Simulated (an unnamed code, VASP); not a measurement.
**One calculation of CaF2, two programs**

POSCAR

```
CaF2
1.0
    3.7495730000      0.0000000000      0.0000000000
    0.0000000000      3.7495730000      0.0000000000
    0.0000000000      0.0000000000      3.0228940000
Ca F
1 2
Direct
    0.0000000000      0.0000000000      0.5000000000
    0.5000000000      0.0000000000      0.0000000000
    0.0000000000      0.5000000000      0.0000000000
```

INCAR.step1

```
SYSTEM = CaF2
PREC = Accurate ; ENCUT = 520
EDIFF = 1E-5 ; ISMEAR = -1
SIGMA = 0.05 ; LREAL = .FALSE.
LASPH = .TRUE. ; NELM = 120
ALGO = Normal ; ISIF = 2
LWAVE = .TRUE. ; LCHARG = .FALSE.
NBANDS = 19 ; GGA = PE
GGA_COMPAT = .FALSE.
```

The input INCAR.step2:

```
SYSTEM = CaF2
PREC = Accurate ; ENCUT = 520
EDIFF = 1E-6 ; ISMEAR = -1
SIGMA = 0.05 ; LREAL = .FALSE.
LASPH = .TRUE. ; NELM = 120
ALGO = Normal ; ISIF = 2
LWAVE = .FALSE. ; LCHARG = .FALSE.
GGA = PS ; LHFCALC = .TRUE.
AEXX = 0.25 ; HFSCREEN = 0.207
PRECFOCK = Normal ; NBANDS = 19
ISTART = 1 ; GGA_COMPAT = .FALSE.
```

File KPOINTS:

```
regular mesh
0
G
  4 4 5
  0 0 0
```

input

```
crystal:
  lattice:
    - [3.749573, 0.0, 0.0]
    - [0.0, 3.749573, 0.0]
    - [0.0, 0.0, 3.022894]
  atoms:
    - { symbol: Ca, position: [0.0, 0.0, 0.5] }
    - { symbol: F, position: [0.5, 0.0, 0.0] }
    - { symbol: F, position: [0.0, 0.5, 0.0] }
hamiltonian:
  xc:
    exchange: hjs_pbesol
    correlation: pbesol
    exx: { coeff: 0.25, omega: 0.207 }
  pseudopotentials: { kind: paw }
kpoints:
  mp_grid: { grid: [4, 4, 5] }
  band_path:
    path:
      - [[0.0, 0.0, 0.0], [0.0, 0.5, 0.0], [0.5, 0.5, 0.0], [0.0, 0.0, 0.0], [0.0, 0.0, 0.5], [0.0, 0.5, 0.5], [0.5, 0.5, 0.5], [0.0, 0.0, 0.5]]
      - [[0.0, 0.5, 0.0], [0.0, 0.5, 0.5]]
      - [[0.5, 0.5, 0.0], [0.5, 0.5, 0.5]]
    npoints: 4
scf:
  occupations: { method: fermi_dirac, width: 0.05 }
  n_extra_bands: 7
output:
  forces: true
  stress: true
  eigenvalues: true
  fatbands: false
```

Alike in both runs: functional PBEsol-based screened hybrid with 25 % exact exchange with a share of 0.25 of exact exchange and HFSCREEN = 0.207; k mesh 4 × 4 × 5; occupations fermi-dirac, width 0.05 eV; no spin polarisation.

|  | VASP | unnamed code |
| --- | --- | --- |
| version | VASP 6.6.1 | unnamed code |
| potentials or method | VASP PAW PBE potentials, release 64 (Ca_sv, F) | unnamed-code PAW |
| plane-wave cutoff (eV) | 520 | 420 |
| valence electrons in the cell | 24 | 24 |
| task | single point | band structure |

The unnamed code gave:

| Quantity | Value |
| --- | --- |
| gap on the k mesh at the Fermi level (eV) | 7.39 |
| least direct gap on the mesh (eV) | 7.97 |
| pressure (GPa) | -4.9 |
| traceless stress, the component that is largest in VASP (GPa) | -0.33 |

What did VASP give for the same quantities?

gap on the k mesh at the Fermi level (eV): 7.38; least direct gap on the mesh (eV): 7.95; pressure (GPa): -4.6; traceless stress, the component that is largest in VASP (GPa): -0.19.

VASP's potentials were made for PBE, not for PBEsol-based screened hybrid with 25 % exact exchange.

Run times:

|  | VASP | unnamed code |
| --- | --- | --- |
| wall time | not given | 24 s |
| run on | 1 core | 2 threads |
| processor | AMD EPYC 7R13 (Zen 3) | AMD EPYC 7R13 (Zen 3) |
| GPUs | none | 1 NVIDIA H100 GPU |
| launch command | `mpirun -np 1 vasp_std > vasp.out` | not recorded |

Each run was timed once on a shared host, so it is rough. A time includes anything else that the run computed. The unnamed code was a development build. These times show the scale of the cost.
